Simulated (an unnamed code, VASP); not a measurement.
Ti2O: VASP beside the unnamed code

```xyz
3
Lattice="2.9530 0.0000 0.0000 -1.4765 2.5573 0.0000 0.0000 0.0000 4.7237" Properties=species:S:1:pos:R:3 pbc="T T T"
Ti    1.4764    0.8525    1.2409
Ti    0.0000    1.7049    3.4828
O     0.0000    0.0000    0.0000
```

Change from the starting cell: all atoms moved at random, sigma 0.25 Å a component; relaxed back.

Alike in both runs: functional PBEsol; k mesh 12 × 12 × 8; occupations gaussian, width 0.15 eV; no spin polarisation.

The unnamed code relaxed the structure, and its values are those at the end. VASP's run is a single point on that final structure, the one shown.

|  | VASP | unnamed code |
| --- | --- | --- |
| version | VASP 6.6.1 | unnamed code |
| potentials or method | VASP PAW PBE potentials, release 64 (Ti_sv, O) | scalar-relativistic, plane waves, PAW |
| plane-wave cutoff (eV) | 520 | 420 |
| valence electrons in the cell | 30 | 30 |

```tsv
	VASP	unnamed code	unnamed code less VASP
gap on the k mesh at the Fermi level (eV)	none	none	-
pressure (GPa)	0.4	0.0	-0.34
rms of the force components (eV/Å)	0.022	0.000	-0.0222
```

VASP's potentials were made for PBE, not for PBEsol. A gap of «none» marks a metal or a gap that the smearing closes. The unnamed code's warnings: stress scf threshold loose.

How long it took:

|  | VASP | unnamed code |
| --- | --- | --- |
| wall time | not given | 293 s |
| run on | 1 core | 1 thread |
| processor | Intel Xeon 6975P-C (Granite Rapids) | Arm Neoverse V1 |
| launch command | `mpirun -np 1 vasp_std > vasp.out` | `dft run input.yaml --threads 1 --pin off --max-ram 2560MiB --backend cpu --events-out ev --progress --plain --runs-dir out` |

Each run was timed once on a shared host, so it is rough. The unnamed code's time covers its whole relaxation, of 7 steps. The unnamed code was a development build. These times show the scale of the cost.
